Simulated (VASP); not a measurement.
Wanted: the native input for a VASP 6.6.1 run.

- Task: single point
- Functional: PBEsol
- Potentials or basis: VASP PAW PBE potentials, release 64 (In_d, Ga_d, N)
- Cutoff: 600 eV
- k mesh: 4 × 4 × 4
- Occupations: gaussian, width 0.1 eV
- Spin: collinear spin, ferromagnetic start
- Starting moments: [0.0, 0.0, 0.0, 0.0, 1.0, 1.0, 1.0, 1.0] μB
- Dipole correction: no
- Further INCAR settings: ALGO = Normal; EDIFF = 1e-06; NBANDS = 50

The structure of In3GaN4 lies in POSCAR:

```
In3GaN4
1.0
    4.0832959502      0.0000000000      0.0000000000
    0.0000000000      4.0832959502      0.0000000000
    0.0000000000      0.0000000000      7.6282325947
In Ga N
3 1 4
Direct
    0.0000000000      0.0000000000      0.5000000000
    0.5000000000      0.5000000000      0.1427000000
    0.5000000000      0.5000000000      0.8573000000
    0.0000000000      0.0000000000      0.0000000000
    0.0000000000      0.5000000000      0.3176000000
    0.5000000000      0.0000000000      0.3176000000
    0.0000000000      0.5000000000      0.6824000000
    0.5000000000      0.0000000000      0.6824000000
```

One way to write it, as run:

INCAR

```
ALGO = Normal
EDIFF = 1E-6
ENCUT = 600
GGA = PS
GGA_COMPAT = F
ISIF = 2
ISMEAR = 0
ISPIN = 2
LASPH = T
LCHARG = F
LORBIT = 11
LREAL = F
LWAVE = F
MAGMOM = 0 0 0 0 1 1 1 1
NBANDS = 50
NELM = 200
PREC = Accurate
SIGMA = 0.1
```

KPOINTS

```
k-points
0
Gamma
  4 4 4
```

Potentials or basis: VASP PAW PBE potentials, release 64 (In_d, Ga_d, N).

Launch:

```sh
$ cat potpaw_PBE.64/In_d/POTCAR potpaw_PBE.64/Ga_d/POTCAR potpaw_PBE.64/N/POTCAR > POTCAR
$ mpirun -np 1 vasp_std > vasp.out
```

It gave:

```json
{"Pressure": "-4.6 GPa", "Largest force": "12.397 eV/Å", "Net moment": "2.84 μB per cell", "Site moments": "In -0.03; Ga -0.02; N +0.55 μB", "Valence electrons inside the program's atomic spheres": "In 11.14, 11.62; Ga 11.45; N 3.40"}
```

Caveat: the k points lie up to 0.38 Å⁻¹ apart; the PAW data sets were made with another functional, which shifts forces and pressure a little.

Run time: 11 min on 1 thread of Intel Xeon 8259CL, with other jobs on the host, peak memory 0.47 GiB.
